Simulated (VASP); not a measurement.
# SiGe3Pt (P3m1) in VASP: single point with PBE

Aim: the single point of SiGe3Pt with PBE.

All numbers are computed with VASP 6.6.1; they aren't measurements. Logs are shortened: lines on timing, memory, paths and dates and some standing lists are left out, and cuts for length are marked.

### 1 The cell of the first run

It takes space group P3m1 (No. 156, trigonal). The conventional cell has a = 4.053 Å, b = 4.053 Å, c = 7.636 Å, α = 90.00°, β = 90.00°, γ = 120.00°. Si (site symmetry 3m) has 4 Ge at 2.46 Å within 3.2 Å. Ge (site symmetry 3m) has 3 Si at 2.46 Å and 1 Ge at 2.56 Å within 3.2 Å. Ge (site symmetry 3m) has 3 Pt at 2.52 Å and 4 Ge at 2.56 to 3.00 Å within 3.3 Å. Within 3.2 Å of Ge (site symmetry 3m) lie 1 Si at 2.46 Å and 3 Pt at 2.52 Å and 3 Ge at 3.00 Å. Within 3.3 Å of Pt (site symmetry 3m) lie 6 Ge at 2.52 Å.

### 2 Single point, PBE

INCAR

```
PREC = Accurate ; ENCUT = 500
EDIFF = 1E-6 ; ISMEAR = 0
SIGMA = 0.1 ; LREAL = F
LASPH = T ; NELM = 120
ALGO = Normal ; ISIF = 2
LWAVE = F ; LCHARG = F
GGA = PE ; NBANDS = 36
GGA_COMPAT = F
```

KPOINTS

```
Automatic mesh
0
Gamma
  6 6 2
```

POSCAR

```
SiGe3Pt
1.0
    4.0525659088      0.0000000000      0.0000000000
   -2.0262829544      3.5096250275      0.0000000000
    0.0000000000      0.0000000000      7.6361622065
Si Ge Pt
1 3 1
Direct
    0.0000000000      0.0000000000      0.4474614041
    0.6666666667      0.3333333333      0.5450532168
    0.6666666667      0.3333333333      0.8803616153
    0.0000000000      0.0000000000      0.1254870800
    0.3333333333      0.6666666667      0.0016366838
```

Potentials or basis: VASP PAW PBE potentials, release 64 (Si, Ge_d, Pt).

On the command line:

```console
$ cat potpaw_PBE.64/Si/POTCAR potpaw_PBE.64/Ge_d/POTCAR potpaw_PBE.64/Pt/POTCAR > POTCAR
$ mpirun -np 1 vasp_std > vasp.out
```

OUTCAR:

```text
PREC = Accurate
   ENCUT = 500
   EDIFF = 1E-6
   ISMEAR = 0
   LREAL = F
   LASPH = T
   NELM = 120
   ISIF = 2
   GGA = PE

 ion  position               nearest neighbor table
   1  0.000  0.000  0.447-   2 2.46   2 2.46   2 2.46   4 2.46
   2  0.667  0.333  0.545-   1 2.46   1 2.46   1 2.46   3 2.56
   3  0.667  0.333  0.880-   5 2.52   5 2.52   5 2.52   2 2.56
   4  0.000  0.000  0.125-   1 2.46   5 2.52   5 2.52   5 2.52
   5  0.333  0.667  0.002-   3 2.52   3 2.52   3 2.52   4 2.52   4 2.52   4 2.52

  LATTYP: Found a hexagonal cell.
 ALAT       =     4.0525659088
 C/A-ratio  =     1.8842783506

  Lattice vectors:

 A1 = (   4.0525659088,   0.0000000000,   0.0000000000)
 A2 = (  -2.0262829544,   3.5096250275,   0.0000000000)
 A3 = (   0.0000000000,   0.0000000000,   7.6361622065)

Analysis of symmetry for initial positions (statically):
=====================================================================
 Subroutine PRICEL returns:
 Original cell was already a primitive cell.

 Routine SETGRP: Setting up the symmetry group for a
 hexagonal supercell.

 Subroutine GETGRP returns: Found  6 space group operations
 (whereof  6 operations were pure point group operations)
 out of a pool of 24 trial point group operations.

The static configuration has the point symmetry C_3v.

Analysis of symmetry for dynamics (positions and initial velocities):
=====================================================================
 Subroutine PRICEL returns:
 Original cell was already a primitive cell.

 Routine SETGRP: Setting up the symmetry group for a
 hexagonal supercell.

 Subroutine GETGRP returns: Found  6 space group operations
 (whereof  6 operations were pure point group operations)
 out of a pool of 24 trial point group operations.

The dynamic configuration has the point symmetry C_3v.

 Subroutine INISYM returns: Found  6 space group operations
 (whereof  6 operations are pure point group operations),
 and found     1 'primitive' translations

----------------------------------------------------------------------------------------

                                     Primitive cell

  volume of cell :     108.6090

  direct lattice vectors                    reciprocal lattice vectors
     4.052565909  0.000000000  0.000000000     0.246757245  0.142465362  0.000000000
    -2.026282954  3.509625027  0.000000000     0.000000000  0.284930724  0.000000000
[... 80 lines left out ...]
   EDIFF  = 0.1E-05   stopping-criterion for ELM
   LREAL  =      F    real-space projection
   EDIFFG = 0.1E-04   stopping-criterion for IOM
   NSW    =      0    number of steps for IOM
   IBRION =     -1    ionic relax: 0-MD 1-quasi-New 2-CG
   NFREE  =      0    steps in history (QN), initial steepest desc. (CG)
   ISIF   =      2    stress and relaxation
   ISYM   =      2    0-nonsym 1-usesym 2-fastsym
   POTIM  = 0.5000    time-step for ionic-motion
   TEBEG  =    0.0;   TEEND  =   0.0 temperature during run
   PSTRESS=    0.0 pullay stress
   NELECT =      56.0000    total number of electrons
   NUPDOWN=      -1.0000    fix difference up-down
   EMIN   =  10.00;   EMAX   =-10.00  energy-range for DOS
   EFERMI =   0.00;   METHOD = LEGACY
   ISMEAR =     0;   SIGMA  =   0.10  broadening in eV -4-tet -1-fermi 0-gaus
   EFERMI_NEDOS =   21; number of points for ismear=-14 and -15
   IALGO  =     38    algorithm
   IMIX   =      4    mixing-type and parameters
     AMIX     =   0.40;   BMIX     =  1.00
     AMIX_MAG =   1.60;   BMIX_MAG =  1.00
  volume/ion in A,a.u.               =      21.72       146.59
  Fermi-wavevector in a.u.,A,eV,Ry     =   1.312750  2.480739 23.447108  1.723314
  Thomas-Fermi vector in A             =   2.443121
   LORBIT       =      0    0 simple, 1 ext, 2 COOP (PROOUT), +10 PAW based schemes
   GGA     = PE    functional components
   LHFCALC =     F    Hartree Fock is set to
   AEXX    =    0.0000 exact exchange contribution
   IVDW    =     0    specifies the selected vdW correction
   LEPSILON=     F    determine dielectric tensor
   LRPA    =     F    only Hartree local field effects (RPA)
 non-spin polarized calculation
 Gauss-broadening in eV      SIGMA  =   0.10
  energy-cutoff  :      500.00
  volume of cell :      108.61
 maximum number of plane-waves:      2800
 NGX is ok and might be reduce to    30
   NGX = 15   NGY = 15   NGZ = 27

 number of electron      55.9999988 magnetization

 Free energy of the ion-electron system (eV)
  ---------------------------------------------------
  ext. energy  EPLUGINS =         0.00000000
  ---------------------------------------------------
  free energy    TOTEN  =       -25.50532943 eV

  energy without entropy =      -25.48763604  energy(sigma->0) =      -25.49648273

 E-fermi :   5.3165     XC(G=0): -10.1069

 val. band max:        5.3044618683   @ k =   0.3333   0.1667   0.5000
 cond. band min:       5.4911179717   @ k =   0.3333   0.0000   0.0000
 fundamental gap:      0.1866561034
 Fermi energy:         5.3164912901

 k-point     1 :       0.0000    0.0000    0.0000
  band No.  band energies     occupation
      1     -19.2457      2.00000
      2     -19.1856      2.00000
      3     -19.1856      2.00000
      4     -19.1464      2.00000
      5     -19.1464      2.00000
      6     -19.1349      2.00000
[... 535 lines left out ...]
     35      11.8257      0.00000
     36      12.2540      0.00000

------------------------ aborting loop because EDIFF is reached ----------------------------------------

  FORCE on cell =-STRESS in cart. coord.  units (eV):
  Direction    XX          YY          ZZ          XY          YZ          ZX
  --------------------------------------------------------------------------------------
  -------------------------------------------------------------------------------------
  Total        0.5545173      0.5545173     -0.7975758      0.0000000     -0.0000000      0.0000000
  in kB        8.1801210      8.1801210    -11.7656679      0.0000000     -0.0000000      0.0000000
  external PRESSURE =       1.5315247 kB  Pullay stress =       0.0000000 kB

 VOLUME and BASIS-vectors are now :
 -----------------------------------------------------------------------------
  energy-cutoff  :      500.00
  volume of cell :      108.61
      direct lattice vectors                 reciprocal lattice vectors
     4.052565909  0.000000000  0.000000000     0.246757245  0.142465362  0.000000000
    -2.026282954  3.509625027  0.000000000     0.000000000  0.284930724  0.000000000
     0.000000000  0.000000000  7.636162206     0.000000000  0.000000000  0.130955835

 POSITION                                       TOTAL-FORCE (eV/Angst)
 -----------------------------------------------------------------------------------
      0.00000      0.00000      3.41689         0.000000      0.000000     -0.004761
      2.02628      1.16988      4.16211        -0.000000      0.000000     -0.010607
      2.02628      1.16988      6.72258        -0.000000     -0.000000      0.029930
      0.00000      0.00000      0.95824         0.000000      0.000000     -0.001282
     -0.00000      2.33975      0.01250        -0.000000      0.000000     -0.013278
 -----------------------------------------------------------------------------------
    total drift:                                0.000000     -0.000000      0.000777

  FREE ENERGIE OF THE ION-ELECTRON SYSTEM (eV)
  ---------------------------------------------------
  free  energy   TOTEN  =       -25.5053294255 eV

  energy  without entropy=      -25.4876360417  energy(sigma->0) =      -25.49648273
```

stdout:

```text
POSCAR found type information on POSCAR SiGePt
 POSCAR found :  3 types and       5 ions
 scaLAPACK will be used
 LDA part: xc-table for (Slater+PW92), standard interpolation
 POSCAR, INCAR and KPOINTS ok, starting setup
 FFT: planning ... GRIDC
 FFT: planning ... GRID_SOFT
 FFT: planning ... GRID
 WAVECAR not read
 entering main loop
```

It took 47 s on 1 thread of Intel Xeon 8481C, shared host; peak memory 0.24 GiB.

What came out:

```
Free energy            : -25.5053 eV
Pressure               : 0.2 GPa
Largest force          : 0.030 eV/Å
Band gap on the k mesh : zero (bands 28 and 29 overlap by 2.41 eV)
```

Forces on the atoms (eV/Å):
```
Si   0.000  0.000 -0.005
Ge   0.000  0.000 -0.011
Ge   0.000  0.000  0.030
Ge   0.000  0.000 -0.001
Pt   0.000  0.000 -0.013
```

Stress tensor (GPa, compression positive):
```
 0.82  0.00  0.00
 0.00  0.82  0.00
 0.00  0.00 -1.18
```

Caveat: the k points lie up to 0.41 Å⁻¹ apart, too coarse for converged energies and pressures of a metal; spin-orbit coupling is left out, which moves the levels of the heavy elements.

The gap in the log of VASP goes by the Fermi energy; the results here count the filled bands.